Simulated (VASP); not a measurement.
# TiGe4W (I422) in VASP: a series of runs

The runs below take TiGe4W through single point, with PBE.

All numbers are computed with VASP 6.6.1; they aren't measurements. Logs are shortened: lines on timing, memory, paths and dates and some standing lists are left out, and cuts for length are marked.

### 1 The cell of the first run

It takes space group I422 (No. 97, tetragonal). Conventional cell: a = 6.300 Å, b = 6.300 Å, c = 5.216 Å, α = 90.00°, β = 90.00°, γ = 90.00°. Within 3.4 Å of Ti (site symmetry 422) lie 2 W at 2.61 Å and 8 Ge at 2.72 Å. Within 3.6 Å of Ge (site symmetry 2) lie 11 Ge at 2.72 to 3.38 Å and 2 Ti at 2.72 Å and 2 W at 2.72 Å. Within 3.4 Å of W (site symmetry 422) lie 2 Ti at 2.61 Å and 8 Ge at 2.72 Å.

The cell was generated, and may not be a known phase.

### 2 Single point, PBE

INCAR reads:

```
ALGO = Normal
EDIFF = 1E-6
ENCUT = 500
GGA = PE
GGA_COMPAT = F
ISIF = 2
ISMEAR = 0
LASPH = T
LCHARG = F
LREAL = F
LWAVE = F
NBANDS = 50
NELM = 120
PREC = Accurate
SIGMA = 0.2
```

KPOINTS reads:

```
k-points
0
Gamma
  4 4 4
```

POSCAR reads:

```
TiGe4W
1.0
   -3.1498659452      3.1498659452      2.6078612599
    3.1498659452     -3.1498659452      2.6078612599
    3.1498659452      3.1498659452     -2.6078612599
Ti Ge W
1 4 1
Direct
    0.0000000000      0.0000000000      0.0000000000
    0.4025400788      0.9025400788      0.8050801577
    0.0974599212      0.5974599212      0.1949198423
    0.5974599212      0.4025400788      0.5000000000
    0.9025400788      0.0974599212      0.5000000000
    0.5000000000      0.5000000000      0.0000000000
```

Potentials or basis: VASP PAW PBE potentials, release 64 (Ti_sv, Ge_d, W_sv).

The run is started by

```
$ cat potpaw_PBE.64/Ti_sv/POTCAR potpaw_PBE.64/Ge_d/POTCAR potpaw_PBE.64/W_sv/POTCAR > POTCAR
$ mpirun -np 1 vasp_std > vasp.out
```

OUTCAR:

```text
EDIFF = 1E-6
   ENCUT = 500
   GGA = PE
   ISIF = 2
   ISMEAR = 0
   LASPH = T
   LREAL = F
   NELM = 120
   PREC = Accurate

 ion  position               nearest neighbor table
   1  0.000  0.000  0.000-   6 2.61   6 2.61   2 2.72   3 2.72   2 2.72   3 2.72   5 2.72   4 2.72
                             5 2.72   4 2.72
   2  0.403  0.903  0.805-   3 2.72   6 2.72   1 2.72   6 2.72   1 2.72
   3  0.097  0.597  0.195-   2 2.72   1 2.72   6 2.72   1 2.72   6 2.72
   4  0.597  0.403  0.500-   5 2.72   1 2.72   6 2.72   6 2.72   1 2.72
   5  0.903  0.097  0.500-   4 2.72   1 2.72   6 2.72   1 2.72   6 2.72
   6  0.500  0.500  0.000-   1 2.61   1 2.61   3 2.72   2 2.72   2 2.72   3 2.72   4 2.72   5 2.72
                             5 2.72   4 2.72

  LATTYP: Found a body centered tetragonal cell.
 ALAT       =     6.2997318904
 C/A-ratio  =     0.8279276976

  Lattice vectors:

 A1 = (  -3.1498659452,   3.1498659452,   2.6078612599)
 A2 = (   3.1498659452,  -3.1498659452,   2.6078612599)
 A3 = (   3.1498659452,   3.1498659452,  -2.6078612599)

Analysis of symmetry for initial positions (statically):
=====================================================================
 Subroutine PRICEL returns:
 Original cell was already a primitive cell.

 Routine SETGRP: Setting up the symmetry group for a
 body centered tetragonal supercell.

 Subroutine GETGRP returns: Found  8 space group operations
 (whereof  8 operations were pure point group operations)
 out of a pool of 16 trial point group operations.

The static configuration has the point symmetry D_4 .

Analysis of symmetry for dynamics (positions and initial velocities):
=====================================================================
 Subroutine PRICEL returns:
 Original cell was already a primitive cell.

 Routine SETGRP: Setting up the symmetry group for a
 body centered tetragonal supercell.

 Subroutine GETGRP returns: Found  8 space group operations
 (whereof  8 operations were pure point group operations)
 out of a pool of 16 trial point group operations.

The dynamic configuration has the point symmetry D_4 .

 Subroutine INISYM returns: Found  8 space group operations
 (whereof  8 operations are pure point group operations),
 and found     1 'primitive' translations

----------------------------------------------------------------------------------------

                                     Primitive cell
[... 89 lines left out ...]
   EDIFFG = 0.1E-04   stopping-criterion for IOM
   NSW    =      0    number of steps for IOM
   IBRION =     -1    ionic relax: 0-MD 1-quasi-New 2-CG
   NFREE  =      0    steps in history (QN), initial steepest desc. (CG)
   ISIF   =      2    stress and relaxation
   ISYM   =      2    0-nonsym 1-usesym 2-fastsym
   POTIM  = 0.5000    time-step for ionic-motion
   TEBEG  =    0.0;   TEEND  =   0.0 temperature during run
   PSTRESS=    0.0 pullay stress
   NELECT =      82.0000    total number of electrons
   NUPDOWN=      -1.0000    fix difference up-down
   EMIN   =  10.00;   EMAX   =-10.00  energy-range for DOS
   EFERMI =   0.00;   METHOD = LEGACY
   ISMEAR =     0;   SIGMA  =   0.20  broadening in eV -4-tet -1-fermi 0-gaus
   EFERMI_NEDOS =   21; number of points for ismear=-14 and -15
   IALGO  =     38    algorithm
   IMIX   =      4    mixing-type and parameters
     AMIX     =   0.40;   BMIX     =  1.00
     AMIX_MAG =   1.60;   BMIX_MAG =  1.00
  volume/ion in A,a.u.               =      17.25       116.41
  Fermi-wavevector in a.u.,A,eV,Ry     =   1.514851  2.862653 31.222288  2.294773
  Thomas-Fermi vector in A             =   2.624453
   LORBIT       =      0    0 simple, 1 ext, 2 COOP (PROOUT), +10 PAW based schemes
   GGA     = PE    functional components
   LHFCALC =     F    Hartree Fock is set to
   AEXX    =    0.0000 exact exchange contribution
   IVDW    =     0    specifies the selected vdW correction
   LEPSILON=     F    determine dielectric tensor
   LRPA    =     F    only Hartree local field effects (RPA)
 non-spin polarized calculation
 Gauss-broadening in eV      SIGMA  =   0.20
  energy-cutoff  :      500.00
  volume of cell :      103.50
 maximum number of plane-waves:      2642
 NGX is ok and might be reduce to    40

 number of electron      81.9999983 magnetization

 Free energy of the ion-electron system (eV)
  ---------------------------------------------------
  ext. energy  EPLUGINS =         0.00000000
  ---------------------------------------------------
  free energy    TOTEN  =       -39.08844587 eV

  energy without entropy =      -39.00143992  energy(sigma->0) =      -39.04494290

 E-fermi :   7.7841     XC(G=0): -11.8924

 val. band max:        7.7360567342   @ k =   0.2500   0.0000   0.0000
 cond. band min:       7.8050088897   @ k =   0.5000   0.2500  -0.0000
 fundamental gap:      0.0689521555
 Fermi energy:         7.7841455328

 k-point     1 :       0.0000    0.0000    0.0000
  band No.  band energies     occupation
      1     -65.9278      2.00000
      2     -48.6931      2.00000
      3     -30.2086      2.00000
      4     -30.2086      2.00000
      5     -30.1690      2.00000
      6     -25.0214      2.00000
[... 678 lines left out ...]
     49      12.0194      0.00000
     50      12.0392      0.00000

------------------------ aborting loop because EDIFF is reached ----------------------------------------

  FORCE on cell =-STRESS in cart. coord.  units (eV):
  Direction    XX          YY          ZZ          XY          YZ          ZX
  --------------------------------------------------------------------------------------
  -------------------------------------------------------------------------------------
  Total       -0.1952954     -0.1952954      0.1990194      0.0000000     -0.0000000      0.0000000
  in kB       -3.0232491     -3.0232491      3.0808981      0.0000000     -0.0000000      0.0000000
  external PRESSURE =      -0.9885334 kB  Pullay stress =       0.0000000 kB

 VOLUME and BASIS-vectors are now :
 -----------------------------------------------------------------------------
  energy-cutoff  :      500.00
  volume of cell :      103.50
      direct lattice vectors                 reciprocal lattice vectors
    -3.149865945  3.149865945  2.607861260     0.000000000  0.158736914  0.191727991
     3.149865945 -3.149865945  2.607861260     0.158736914  0.000000000  0.191727991
     3.149865945  3.149865945 -2.607861260     0.158736914  0.158736914  0.000000000

 POSITION                                       TOTAL-FORCE (eV/Angst)
 -----------------------------------------------------------------------------------
      0.00000      0.00000      0.00000         0.000000     -0.000000      0.000000
      4.11083      0.96096      1.30393        -0.053550     -0.053550     -0.000000
      2.18890     -0.96096      1.30393         0.053550      0.053550      0.000000
      0.96096      2.18890      1.30393        -0.053550      0.053550      0.000000
     -0.96096      4.11083      1.30393         0.053550     -0.053550     -0.000000
      0.00000      0.00000      2.60786         0.000000     -0.000000      0.000000
 -----------------------------------------------------------------------------------
    total drift:                               -0.000000      0.000000     -0.000000

  FREE ENERGIE OF THE ION-ELECTRON SYSTEM (eV)
  ---------------------------------------------------
  free  energy   TOTEN  =       -39.0884458742 eV

  energy  without entropy=      -39.0014399250  energy(sigma->0) =      -39.04494290
```

OSZICAR:

```text
N       E                     dE             d eps       ncg     rms          rms(c)
DAV:   1     0.975357671798E+03    0.97536E+03   -0.38048E+04  1602   0.421E+03
DAV:   2     0.134921462207E+03   -0.84044E+03   -0.81365E+03  1324   0.988E+02
DAV:   3    -0.253276865915E+02   -0.16025E+03   -0.15558E+03  1382   0.255E+02
DAV:   4    -0.404790547848E+02   -0.15151E+02   -0.14648E+02  1804   0.753E+01
DAV:   5    -0.409876597069E+02   -0.50860E+00   -0.50581E+00  1712   0.144E+01    0.209E+01
DAV:   6    -0.398917131219E+02    0.10959E+01   -0.11965E+01  1840   0.170E+01    0.973E+00
DAV:   7    -0.395968976081E+02    0.29482E+00   -0.94517E+00  1620   0.151E+01    0.651E+00
DAV:   8    -0.391497802461E+02    0.44712E+00   -0.15509E+00  1556   0.659E+00    0.318E+00
DAV:   9    -0.390872341734E+02    0.62546E-01   -0.28806E-01  1750   0.289E+00    0.746E-01
DAV:  10    -0.390894844917E+02   -0.22503E-02   -0.41637E-02  1748   0.126E+00    0.513E-01
DAV:  11    -0.390885274304E+02    0.95706E-03   -0.59059E-03  1586   0.477E-01    0.129E-01
DAV:  12    -0.390884733165E+02    0.54114E-04   -0.49247E-04  1712   0.165E-01    0.458E-02
DAV:  13    -0.390884440090E+02    0.29308E-04   -0.68269E-05  1640   0.769E-02    0.169E-02
DAV:  14    -0.390884457872E+02   -0.17782E-05   -0.15430E-05  1712   0.312E-02    0.801E-03
DAV:  15    -0.390884458742E+02   -0.87040E-07   -0.10581E-06   884   0.865E-03
   1 F= -.39088446E+02 E0= -.39044943E+02  d E =-.870059E-01
```

It took 76 s on 1 thread of Intel Xeon 8481C, shared host; peak memory 0.27 GiB.

What came out:

| Quantity | Value |
| --- | --- |
| Free energy | -39.0884 eV |
| Pressure | -0.1 GPa |
| Largest force | 0.076 eV/Å |
| Band gap on the k mesh | zero (bands 41 and 42 overlap by 1.18 eV) |

Forces in eV/Å, atoms in the order of the input:
```
Ti   0.000  0.000  0.000
Ge  -0.054 -0.054  0.000
Ge   0.054  0.054  0.000
Ge  -0.054  0.054  0.000
Ge   0.054 -0.054  0.000
W    0.000  0.000  0.000
```

Caveat: the k points lie up to 0.39 Å⁻¹ apart, too coarse for converged energies and pressures of a metal; spin-orbit coupling is left out, which moves the levels of the heavy elements.

### 3 Single point, PBE, collinear spin

INCAR reads:

```
PREC = Accurate
ENCUT = 500
EDIFF = 1E-6
ISMEAR = 0
SIGMA = 0.1
LREAL = F
LASPH = T
NELM = 200
ALGO = Normal
ISIF = 2
LWAVE = F
LCHARG = F
ISPIN = 2
MAGMOM = 1 0 0 0 0 0
LORBIT = 11
LMAXMIX = 4
GGA = PE
NBANDS = 54
GGA_COMPAT = F
```

KPOINTS reads:

```
regular mesh
0
Gamma
  4 4 4
```

POSCAR reads:

```
TiGe4W
1.0
   -3.1476994224      3.1476994224      2.6117269863
    3.1476994224     -3.1476994224      2.6117269863
    3.1476994224      3.1476994224     -2.6117269863
Ti Ge W
1 4 1
Direct
    0.5000000000      0.5000000000      0.0000000000
    0.9015505894      0.4015505894      0.8031011789
    0.5984494106      0.0984494106      0.1968988211
    0.0984494106      0.9015505894      0.5000000000
    0.4015505894      0.5984494106      0.5000000000
    0.0000000000      0.0000000000      0.0000000000
```

Potentials or basis: VASP PAW PBE potentials, release 64 (Ti_sv, Ge_d, W_sv).

The run is started by

```
$ cat potpaw_PBE.64/Ti_sv/POTCAR potpaw_PBE.64/Ge_d/POTCAR potpaw_PBE.64/W_sv/POTCAR > POTCAR
$ mpirun -np 1 vasp_std > vasp.out
```

Run time: 3 min. Hardware: 1 thread of Oxide Virtual Turin-like, shared host; peak memory 0.3 GiB.

It converged, with:

```
Free energy                                           : -39.0542 eV
Pressure                                              : -0.2 GPa
Largest force                                         : 0.050 eV/Å
Band gap on the k mesh                                : zero (filled and empty bands overlap)
Net moment                                            : 0.00 μB per cell
Valence electrons inside the program's atomic spheres : Ti 10.39; Ge 12.31; W 12.03
```

Forces in eV/Å, atoms in the order of the input:
```
Ti   0.000  0.000  0.000
Ge  -0.036 -0.036  0.000
Ge   0.036  0.036  0.000
Ge  -0.036  0.036  0.000
Ge   0.036 -0.036  0.000
W    0.000  0.000  0.000
```

Stress tensor (GPa, compression positive):
```
-0.35  0.00  0.00
 0.00 -0.35  0.00
 0.00  0.00  0.21
```

Levels at points of the mesh, in eV from the Fermi level:
Spin up:
| k point | band 37 | band 38 | band 39 | band 40 | band 41 | band 42 | band 43 | band 44 | band 45 | band 46 |
| --- | --- | --- | --- | --- | --- | --- | --- | --- | --- | --- |
| (0.00, 0.00, 0.00) | -2.86 | -1.50 | -1.49 | -1.49 | -1.24 | -0.59 | 0.92 | 1.20 | 2.46 | 2.46 |
| (0.50, 0.00, 0.00) | -1.81 | -1.23 | -0.71 | -0.15 | -0.14 | 0.64 | 1.16 | 1.50 | 2.04 | 2.10 |
| (0.50, 0.50, 0.00) | -2.95 | -2.50 | -1.13 | -1.06 | -0.87 | -0.13 | 1.01 | 1.92 | 2.46 | 2.98 |
| (0.50, 0.50, 0.50) | -1.85 | -1.29 | -0.57 | -0.26 | 0.57 | 1.46 | 1.55 | 2.21 | 2.21 | 3.37 |
Spin down:
| k point | band 39 | band 40 | band 41 | band 42 | band 43 | band 44 |
| --- | --- | --- | --- | --- | --- | --- |
| (0.00, 0.00, 0.00) | -1.49 | -1.49 | -1.24 | -0.59 | 0.92 | 1.20 |
| (0.50, 0.00, 0.00) | -0.71 | -0.15 | -0.14 | 0.64 | 1.16 | 1.50 |
| (0.50, 0.50, 0.00) | -1.13 | -1.06 | -0.87 | -0.13 | 1.01 | 1.92 |
| (0.50, 0.50, 0.50) | -0.57 | -0.26 | 0.57 | 1.46 | 1.55 | 2.21 |

Caveat: the k points lie up to 0.39 Å⁻¹ apart, too coarse for converged energies and pressures of a metal; spin-orbit coupling is left out, which moves the levels of the heavy elements.

The gap in the log of VASP goes by the Fermi energy; the results here count the filled bands.